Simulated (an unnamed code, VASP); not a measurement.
## Two plane-wave programs on BeAg2F4

```
CELL_PARAMETERS angstrom
-1.73960 1.73960 6.38631
1.73960 -1.73960 6.38631
1.73960 1.73960 -6.38631
ATOMIC_POSITIONS crystal
Be 0.00000 0.00000 0.00000
Ag 0.64375 0.64375 0.00000
Ag 0.35625 0.35625 0.00000
F 0.00000 0.50000 0.50000
F 0.50000 0.00000 0.50000
F 0.25000 0.75000 0.50000
F 0.75000 0.25000 0.50000
```

Alike in both runs: task single point; functional PBE; k mesh 8 × 8 × 8; occupations gaussian, width 0.1 eV; no spin polarisation.

|  | VASP | unnamed code |
| --- | --- | --- |
| version | VASP 6.6.1 | unnamed code |
| potentials or method | VASP PAW PBE potentials, release 64 (Be, Ag_sv_GW, F) | scalar-relativistic, plane waves, PAW |
| plane-wave cutoff (eV) | 700 | 420 |
| valence electrons in the cell | 68 | 68 |

The unnamed code gave:

| Property | Result |
| --- | --- |
| gap on the k mesh at the Fermi level (eV) | none |
| pressure (GPa) | 20.2 |
| traceless stress, the component that is largest in VASP (GPa) | 3.69 |
| rms of the force components (eV/Å) | 0.019 |

What did VASP give for the same quantities?

gap on the k mesh at the Fermi level (eV): none; pressure (GPa): 19.8; traceless stress, the component that is largest in VASP (GPa): 3.59; rms of the force components (eV/Å): 0.022.

Atom by atom the forces differ by 0.003 eV/Å (rms over components). A gap of «none» marks a metal or a gap that the smearing closes.

Cost of the runs:

- unnamed code: 17 s of wall time on 1 thread of an Intel Xeon at 2.5 GHz (Skylake/Cascade Lake), started by `dft run input.yaml --threads 1 --pin off --max-ram 2560MiB --backend cpu --events-out ev --progress --plain --runs-dir out`.

Each time is that of a single run on a host shared with other jobs, which can slow it. A time includes anything else that the run computed. The unnamed code was a development build.
